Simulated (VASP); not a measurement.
Write the native input for VASP 6.6.1 that does the following.

| Quantity | Value |
| --- | --- |
| Task | relaxation of cell and atoms |
| Functional | LDA |
| Potentials or basis | VASP PAW LDA potentials, release 64 (Ga_d) |
| Cutoff | 600 eV |
| k mesh | 12 × 12 × 4 |
| Occupations | fermi-dirac, width 0.1 eV |
| Spin | no spin polarisation |
| Dipole correction | no |
| Further INCAR settings | ALGO = Normal; EDIFF = 1e-07; IBRION = 2; EDIFFG = -0.01; NSW = 80; ISIF = 3 |

The structure of Ga lies in POSCAR:

```
Ga
1.0
    3.0261186087      0.0000000000      0.0000000000
   -1.5130593044      2.6206955900      0.0000000000
    0.0000000000      0.0000000000      9.8833033761
Ga
4
Direct
    0.0000000000      0.0000000000      0.0000000000
    0.0000000000      0.0000000000      0.5000000000
    0.3333333333      0.6666666667      0.2500000000
    0.6666666667      0.3333333333      0.7500000000
```

This isn't the form of Ga at room conditions, which is orthorhombic.

One way to write it, as run:

INCAR

```
PREC = Accurate
ENCUT = 600
EDIFF = 1E-7
ISMEAR = -1
SIGMA = 0.1
LREAL = F
LASPH = T
NELM = 60
ALGO = Normal
ISIF = 3
LWAVE = F
LCHARG = F
IBRION = 2
NSW = 80
EDIFFG = -0.01
```

KPOINTS

```
Automatic mesh
0
Gamma
  12 12 4
```

Potentials or basis: VASP PAW LDA potentials, release 64 (Ga_d).

Command:

```sh
$ cat potpaw_LDA.64/Ga_d/POTCAR > POTCAR
$ mpirun -np 1 vasp_std > vasp.out
```

It gave:

```json
{
 "Relaxed volume": "17.19 Å³/atom",
 "Relaxed cell": "a = 2.940 Å, b = 2.940 Å, c = 9.184 Å, α = 90.00°, β = 90.00°, γ = 120.00°",
 "Space group after relaxing (to 0.1 Å)": "P6_3/mmc (No. 194)",
 "Energy gained by relaxing": "53.7 meV/atom",
 "Ionic steps": "15",
 "Pressure after relaxing": "0.0 GPa",
 "Band gap on the k mesh": "zero (bands 26 and 27 overlap by 6.68 eV)"
}
```

It took 10 min on 1 thread of Intel(R) Xeon(R) 6975P-C (Granite Rapids), on a shared host, peak memory 0.25 GiB.
